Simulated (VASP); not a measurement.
Wanted: the native input for a VASP 6.6.1 run.

| Quantity | Value |
| --- | --- |
| Task | single point |
| Functional | PBE |
| Potentials or basis | VASP PAW PBE potentials, release 64 (Ni) |
| Cutoff | 520 eV |
| k mesh | 53 × 53 × 53 |
| Occupations | fermi-dirac, width 0.0612256 eV |
| Spin | no spin polarisation |
| Dipole correction | no |
| Further INCAR settings | ALGO = Normal; EDIFF = 1e-06; NBANDS = 11 |

The structure of Ni lies in POSCAR:

```
Ni
1.0
    0.0000000000      1.7327514770      1.7327514770
    1.7327514770      0.0000000000      1.7327514770
    1.7327514770      1.7327514770      0.0000000000
Ni
1
Direct
    0.0000000000      0.0000000000      0.0000000000
```

These files were run (other wordings do the same):

INCAR

```
PREC = Accurate
ENCUT = 520
EDIFF = 1E-6
ISMEAR = -1
SIGMA = 0.06122561905347299
LREAL = False
LASPH = True
NELM = 100
ALGO = Normal
ISIF = 2
LWAVE = False
LCHARG = True
GGA = PE
LELF = True
LVHAR = True
NBANDS = 11
```

KPOINTS

```
regular mesh
0
Gamma
  53 53 53
```

Potentials or basis: VASP PAW PBE potentials, release 64 (Ni).

Run with:

```console
$ cat potpaw_PBE.64/Ni/POTCAR > POTCAR
$ mpirun -np 1 vasp_std > vasp.out
```

Results of the run:

| Item | Value |
| --- | --- |
| Pressure | 8.9 GPa |
| Band gap on the k mesh | zero (bands 5 and 6 overlap by 1.03 eV) |

Caveat: the cell stands under pressure; the run has no spin polarisation.

It took 4.2 min on 1 thread of AMD EPYC 7R13 Processor (Zen 3), with other jobs on the host, peak memory 0.47 GiB.
